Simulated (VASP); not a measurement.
Input of a VASP 6.6.1 run:

The input INCAR:

```
SYSTEM = Si27PbC26
PREC = Accurate ; ENCUT = 520
EDIFF = 1E-7 ; ISMEAR = -1
SIGMA = 0.01 ; LREAL = Auto
LASPH = .True. ; NELM = 80
ALGO = Normal ; ISIF = 2
LWAVE = .False. ; LCHARG = .False.
GGA = PE ; IBRION = 2
NSW = 60 ; EDIFFG = -0.03
NELECT = 228.0 ; LUSENCCL = .False.
```

The input KPOINTS:

```
Automatic mesh
0
Gamma
  3 3 3
  0 0 0
```

The input POSCAR:

```
Si27PbC26
1.0
    0.0000000000      6.5370000000      6.5370000000
    6.5370000000      0.0000000000      6.5370000000
    6.5370000000      6.5370000000      0.0000000000
Si Pb C
27 1 26
Direct
    0.0000000000      0.0000000000      0.0000000000
    0.0000000000      0.0000000000      0.3333333333
    0.0000000000      0.0000000000      0.6666666667
    0.0000000000      0.3333333333      0.0000000000
    0.0000000000      0.3333333333      0.3333333333
    0.0000000000      0.3333333333      0.6666666667
    0.0000000000      0.6666666667      0.0000000000
    0.0000000000      0.6666666667      0.3333333333
    0.0000000000      0.6666666667      0.6666666667
    0.3333333333      0.0000000000      0.0000000000
    0.3333333333      0.0000000000      0.3333333333
    0.3333333333      0.0000000000      0.6666666667
    0.3333333333      0.3333333333      0.0000000000
    0.3333333333      0.3333333333      0.3333333333
    0.3333333333      0.3333333333      0.6666666667
    0.3333333333      0.6666666667      0.0000000000
    0.3333333333      0.6666666667      0.3333333333
    0.3333333333      0.6666666667      0.6666666667
    0.6666666667      0.0000000000      0.0000000000
    0.6666666667      0.0000000000      0.3333333333
    0.6666666667      0.0000000000      0.6666666667
    0.6666666667      0.3333333333      0.0000000000
    0.6666666667      0.3333333333      0.3333333333
    0.6666666667      0.3333333333      0.6666666667
    0.6666666667      0.6666666667      0.0000000000
    0.6666666667      0.6666666667      0.3333333333
    0.6666666667      0.6666666667      0.6666666667
    0.0833333333      0.0833333333      0.0833333333
    0.0833333333      0.0833333333      0.4166666667
    0.0833333333      0.0833333333      0.7500000000
    0.0833333333      0.4166666667      0.0833333333
    0.0833333333      0.4166666667      0.4166666667
    0.0833333333      0.4166666667      0.7500000000
    0.0833333333      0.7500000000      0.0833333333
    0.0833333333      0.7500000000      0.4166666667
    0.0833333333      0.7500000000      0.7500000000
    0.4166666667      0.0833333333      0.0833333333
    0.4166666667      0.0833333333      0.4166666667
    0.4166666667      0.0833333333      0.7500000000
    0.4166666667      0.4166666667      0.0833333333
    0.4166666667      0.4166666667      0.4166666667
    0.4166666667      0.4166666667      0.7500000000
    0.4166666667      0.7500000000      0.0833333333
    0.4166666667      0.7500000000      0.4166666667
    0.4166666667      0.7500000000      0.7500000000
    0.7500000000      0.0833333333      0.0833333333
    0.7500000000      0.0833333333      0.4166666667
    0.7500000000      0.0833333333      0.7500000000
    0.7500000000      0.4166666667      0.0833333333
    0.7500000000      0.4166666667      0.4166666667
    0.7500000000      0.4166666667      0.7500000000
    0.7500000000      0.7500000000      0.0833333333
    0.7500000000      0.7500000000      0.4166666667
    0.7500000000      0.7500000000      0.7500000000
```

Potentials or basis: VASP PAW PBE potentials, release 64 (Si, Pb_d, C).

Run with:

```sh
$ cat potpaw_PBE.64/Si/POTCAR potpaw_PBE.64/Pb_d/POTCAR potpaw_PBE.64/C/POTCAR > POTCAR
$ mpirun -np 1 vasp_std > vasp.out
```

(1) Predict the energy gained by relaxing.

## Answers

(1) 275.3 meV/atom.

Caveat: the cell carries a net charge on a neutralising background, which shifts energy and pressure.

Run time: the PBE relaxation behind this (54 atoms in its input) took 18 min of wall time on one NVIDIA H100 GPU, with one MPI rank of Intel Xeon Platinum 8481C (Sapphire Rapids). The host and GPU were shared with other jobs.
